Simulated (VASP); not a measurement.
# MgTi (P-6m2) in VASP: single point with LDA+U

Aim: the single point of MgTi with LDA+U.

Program: VASP 6.6.1. These are calculated values, not measurements. Logs are shortened: lines on timing, memory, paths and dates and some standing lists are left out, and cuts for length are marked.

## 1. The cell of the first run

The structure is hexagonal, space group P-6m2 (No. 187). The conventional cell has a = 2.894 Å, b = 2.894 Å, c = 5.259 Å, α = 90.00°, β = 90.00°, γ = 120.00°. Mg (site symmetry -6m2) has 6 Mg at 2.89 Å and 6 Ti at 3.12 Å within 3.8 Å. Within 3.8 Å of Ti (site symmetry -6m2) lie 6 Ti at 2.89 Å and 6 Mg at 3.12 Å.

## 2. Single point, LDA+U, collinear spin, zero start

INCAR reads:

```
PREC = Accurate
ENCUT = 520
EDIFF = 1E-6
ISMEAR = -1
SIGMA = 0.03
LREAL = False
LASPH = True
NELM = 150
ALGO = Normal
ISIF = 2
LWAVE = False
LCHARG = True
ISPIN = 2
MAGMOM = 0 0
LORBIT = 11
NUPDOWN = 0.0
LMAXMIX = 4
LDAU = True
LDAUTYPE = 2
LDAUL = -1 2
LDAUU = 0 1
LDAUJ = 0 0
LDAUPRINT = 1
LELF = True
LVHAR = True
NBANDS = 18
```

KPOINTS reads:

```
regular mesh
0
Gamma
  13 13 6
```

POSCAR reads:

```
MgTi
1.0
    2.8943431265      0.0000000000      0.0000000000
   -1.4471715632      2.5065746748      0.0000000000
    0.0000000000      0.0000000000      5.2589210000
Mg Ti
1 1
Direct
    0.0000000000      0.0000000000      0.0000000000
    0.6666666667      0.3333333333      0.5000000000
```

Potentials or basis: VASP PAW LDA potentials, release 64 (Mg, Ti_sv).

Launch:

```
$ cat potpaw_LDA.64/Mg/POTCAR potpaw_LDA.64/Ti_sv/POTCAR > POTCAR
$ mpirun -np 1 vasp_std > vasp.out
```

OUTCAR:

```text
PREC = Accurate
   ENCUT = 520
   EDIFF = 1E-6
   ISMEAR = -1
   LREAL = False
   LASPH = True
   NELM = 150
   ISIF = 2
   ISPIN = 2
   LORBIT = 11
   NUPDOWN = 0.0

 ion  position               nearest neighbor table
   1  0.000  0.000  0.000-   2 3.12   2 3.12   2 3.12   2 3.12   2 3.12   2 3.12
   2  0.667  0.333  0.500-   1 3.12   1 3.12   1 3.12   1 3.12   1 3.12   1 3.12

  LATTYP: Found a hexagonal cell.
 ALAT       =     2.8943431265
 C/A-ratio  =     1.8169652906

  Lattice vectors:

 A1 = (   2.8943431265,   0.0000000000,   0.0000000000)
 A2 = (  -1.4471715632,   2.5065746748,   0.0000000000)
 A3 = (   0.0000000000,   0.0000000000,   5.2589210000)

Analysis of symmetry for initial positions (statically):
=====================================================================
 Subroutine PRICEL returns:
 Original cell was already a primitive cell.

 Routine SETGRP: Setting up the symmetry group for a
 hexagonal supercell.

 Subroutine GETGRP returns: Found 12 space group operations
 (whereof 12 operations were pure point group operations)
 out of a pool of 24 trial point group operations.

The static configuration has the point symmetry D_3h.

Analysis of symmetry for dynamics (positions and initial velocities):
=====================================================================
 Subroutine PRICEL returns:
 Original cell was already a primitive cell.

 Routine SETGRP: Setting up the symmetry group for a
 hexagonal supercell.

 Subroutine GETGRP returns: Found 12 space group operations
 (whereof 12 operations were pure point group operations)
 out of a pool of 24 trial point group operations.

The dynamic configuration has the point symmetry D_3h.

Analysis of structural, dynamic, and magnetic symmetry:
=====================================================================
 Subroutine PRICEL returns:
 Original cell was already a primitive cell.

 Routine SETGRP: Setting up the symmetry group for a
[... 174 lines left out ...]
  o =  0.1541  v =  0.0000  0.0000  0.0000  0.0000  0.0000 -0.0000 -0.8175 -0.0000  0.5759 -0.0000      0.0000  0.0000  0.0000  0.0000  0.0000  0.0000  0.0000  0.0000  0.0000  0.0000
  o =  0.1541  v =  0.0000  0.0000  0.0000  0.0000  0.0000 -0.0000 -0.5759 -0.0000 -0.8175 -0.0000      0.0000  0.0000  0.0000  0.0000  0.0000  0.0000  0.0000  0.0000  0.0000  0.0000
  o =  0.2083  v =  0.0000  0.0000  0.0000  0.0000  0.0000  0.0000 -0.0000  1.0000  0.0000  0.0000      0.0000  0.0000  0.0000  0.0000  0.0000  0.0000  0.0000  0.0000  0.0000  0.0000
  o =  0.2083  v =  0.0000  0.0000  1.0000  0.0000  0.0000  0.0000  0.0000  0.0000  0.0000  0.0000      0.0000  0.0000  0.0000  0.0000  0.0000  0.0000  0.0000  0.0000  0.0000  0.0000
  o =  0.2189  v =  0.1539 -0.0000 -0.0000  0.0000  0.9881  0.0000  0.0000  0.0000  0.0000  0.0000      0.0000  0.0000  0.0000  0.0000  0.0000  0.0000  0.0000  0.0000  0.0000  0.0000
  o =  0.2189  v =  0.9881  0.0000 -0.0000 -0.0000 -0.1539  0.0000  0.0000  0.0000  0.0000  0.0000      0.0000  0.0000  0.0000  0.0000  0.0000  0.0000  0.0000  0.0000  0.0000  0.0000
  o =  0.2189  v =  0.0000  0.0000  0.0000  0.0000  0.0000 -0.0649 -0.0000 -0.0000  0.0000  0.9979      0.0000  0.0000  0.0000  0.0000  0.0000  0.0000  0.0000  0.0000  0.0000  0.0000
  o =  0.2189  v =  0.0000  0.0000  0.0000  0.0000  0.0000 -0.9979  0.0000  0.0000 -0.0000 -0.0649      0.0000  0.0000  0.0000  0.0000  0.0000  0.0000  0.0000  0.0000  0.0000  0.0000

 number of electron      13.9999996 magnetization       0.0000000

 Free energy of the ion-electron system (eV)
  ---------------------------------------------------
  ext. energy  EPLUGINS =         0.00000000
  ---------------------------------------------------
  free energy    TOTEN  =        -9.21130419 eV

  energy without entropy =       -9.20562009  energy(sigma->0) =       -9.20846214

 E-fermi :   5.1188     XC(G=0): -10.3161

 val. band max:        5.0981076526   @ k =   0.3846   0.2308   0.5000
 cond. band min:       5.1424373839   @ k =   0.3846   0.1538   0.5000
 fundamental gap:      0.0443297313
 Fermi energy:         5.1188285070

 spin component 1

 k-point     1 :       0.0000    0.0000    0.0000
  band No.  band energies     occupation
      1     -51.1874      1.00000
      2     -27.8887      1.00000
      3     -27.4672      1.00000
      4     -27.4672      1.00000
      5      -1.6256      1.00000
      6       2.7723      1.00000
[... 1001 lines left out ...]
     17      20.1307      0.00000
     18      22.5098      0.00000

 [... further k-points ...]

------------------------ aborting loop because EDIFF is reached ----------------------------------------

  FORCE on cell =-STRESS in cart. coord.  units (eV):
  Direction    XX          YY          ZZ          XY          YZ          ZX
  --------------------------------------------------------------------------------------
  -------------------------------------------------------------------------------------
  Total       -1.0647255     -1.0647255     -1.2169791     -0.0000000     -0.0000000      0.0000000
  in kB      -44.7116717    -44.7116717    -51.1053532     -0.0000000     -0.0000000      0.0000000
  external PRESSURE =     -46.8428989 kB  Pullay stress =       0.0000000 kB

 VOLUME and BASIS-vectors are now :
 -----------------------------------------------------------------------------
  energy-cutoff  :      520.00
  volume of cell :       38.15
      direct lattice vectors                 reciprocal lattice vectors
     2.894343126  0.000000000  0.000000000     0.345501537  0.199475406  0.000000000
    -1.447171563  2.506574675  0.000000000     0.000000000  0.398950811  0.000000000
     0.000000000  0.000000000  5.258921000     0.000000000  0.000000000  0.190153075

 POSITION                                       TOTAL-FORCE (eV/Angst)
 -----------------------------------------------------------------------------------
      0.00000      0.00000      0.00000        -0.000000      0.000000      0.000000
      1.44717      0.83552      2.62946         0.000000      0.000000      0.000000
 -----------------------------------------------------------------------------------
    total drift:                               -0.000000      0.000000      0.000000

  FREE ENERGIE OF THE ION-ELECTRON SYSTEM (eV)
  ---------------------------------------------------
  free  energy   TOTEN  =        -9.2113041942 eV

  energy  without entropy=       -9.2056200885  energy(sigma->0) =       -9.20846214

 total charge

# of ion       s       p       d       tot
------------------------------------------
    1        0.230   0.172   0.018   0.420
    2        2.235   6.075   1.888  10.198
--------------------------------------------------
tot          2.465   6.246   1.906  10.617

 magnetization (x)

# of ion       s       p       d       tot
------------------------------------------
    1       -0.000  -0.000   0.000  -0.000
    2        0.000  -0.000  -0.000   0.000
--------------------------------------------------
tot          0.000  -0.000  -0.000   0.000
```

OSZICAR:

```text
N       E                     dE             d eps       ncg     rms          rms(c)
DAV:   1     0.119113651654E+03    0.11911E+03   -0.69832E+03  6088   0.805E+02
DAV:   2     0.412226117240E+00   -0.11870E+03   -0.11295E+03  6090   0.242E+02
DAV:   3    -0.988263461097E+01   -0.10295E+02   -0.10003E+02  9676   0.618E+01
DAV:   4    -0.103939999147E+02   -0.51137E+00   -0.50975E+00  7170   0.116E+01
DAV:   5    -0.104097065389E+02   -0.15707E-01   -0.15705E-01  7336   0.183E+00    0.747E+00
DAV:   6    -0.949336777985E+01    0.91634E+00   -0.29803E+00  7026   0.189E+01    0.331E+00
DAV:   7    -0.923510174937E+01    0.25827E+00   -0.56214E-01  7210   0.612E+00    0.156E+00
DAV:   8    -0.921164497219E+01    0.23457E-01   -0.76852E-02  7246   0.231E+00    0.715E-01
DAV:   9    -0.921148659243E+01    0.15838E-03   -0.14807E-02  6902   0.142E+00    0.150E-01
DAV:  10    -0.921128211073E+01    0.20448E-03   -0.12192E-03  7862   0.350E-01    0.373E-02
DAV:  11    -0.921130492902E+01   -0.22818E-04   -0.17671E-04  7140   0.874E-02    0.114E-02
DAV:  12    -0.921130419422E+01    0.73481E-06   -0.95447E-06  7632   0.190E-02
   1 F= -.92113042E+01 E0= -.92084621E+01  d E =-.568411E-02  mag=     0.0000
```

It took 79 s on 1 thread of Intel Xeon 8259CL, shared host; peak memory 0.22 GiB.

Results:

```
Free energy                                           : -9.2113 eV
Pressure                                              : -4.7 GPa
Net moment                                            : 0.00 μB per cell
Valence electrons inside the program's atomic spheres : Mg 0.42; Ti 10.20
```

Eigenvalues of the final occupation matrices:
| site | spin | trace | eigenvalues |
| --- | --- | --- | --- |
| site 2 d | 1 | 0.95 | 0.15 0.15 0.21 0.22 0.22 |
| site 2 d | 2 | 0.95 | 0.15 0.15 0.21 0.22 0.22 |

Caveat: the cell stands under tension; the total moment is fixed, so each spin has its own Fermi level; the U is typed as a test and isn't derived for this compound.
